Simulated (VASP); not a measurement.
Wanted: the native input for a VASP 6.6.1 run.

```
Task                   : single point
Functional             : PBE
Potentials or basis    : VASP PAW PBE potentials, release 64 (Te, W_sv, Cl)
Cutoff                 : 520 eV
k mesh                 : 8 × 8 × 6
Occupations            : gaussian, width 0.1 eV
Spin                   : no spin polarisation
Dipole correction      : no
Further INCAR settings : ALGO = Normal; EDIFF = 1e-06; NBANDS = 32
```

The structure of Te3WCl2 lies in POSCAR:

```
Te3WCl2
1.0
    5.7828871122      0.0000000000      0.0000000000
    0.0000000000      5.7828871122      0.0000000000
    0.0000000000      0.0000000000      8.5705824205
Te W Cl
3 1 2
Direct
    0.5000000000      0.0000000000      0.5000000000
    0.0000000000      0.5000000000      0.5000000000
    0.5000000000      0.5000000000      0.5000000000
    0.0000000000      0.0000000000      0.5000000000
    0.0000000000      0.0000000000      0.7673249429
    0.0000000000      0.0000000000      0.2326750571
```

The cell was generated, and may not be a known phase.

These files were run (other wordings do the same):

INCAR

```
ALGO = Normal
EDIFF = 1E-6
ENCUT = 520
GGA = PE
ISIF = 2
ISMEAR = 0
LASPH = True
LCHARG = False
LREAL = False
LWAVE = False
NBANDS = 32
NELM = 60
PREC = Accurate
SIGMA = 0.1
```

KPOINTS

```
k-points
0
Gamma
  8 8 6
```

Potentials or basis: VASP PAW PBE potentials, release 64 (Te, W_sv, Cl).

Command:

```sh
$ cat potpaw_PBE.64/Te/POTCAR potpaw_PBE.64/W_sv/POTCAR potpaw_PBE.64/Cl/POTCAR > POTCAR
$ mpirun -np 1 vasp_std > vasp.out
```

Results of the run:

```
Pressure               : 0.0 GPa
Largest force          : 0.003 eV/Å
Band gap on the k mesh : zero (bands 23 and 24 overlap by 1.06 eV)
```

Caveat: spin-orbit coupling is left out, which moves the levels of the heavy elements; this functional lacks dispersion, which binds layers or chains, so the pressure and a relaxed spacing across them are unreliable.

Run time: 6.1 min on 1 thread of Intel(R) Xeon(R) 6975P-C (Granite Rapids), with other jobs on the host, peak memory 0.73 GiB.
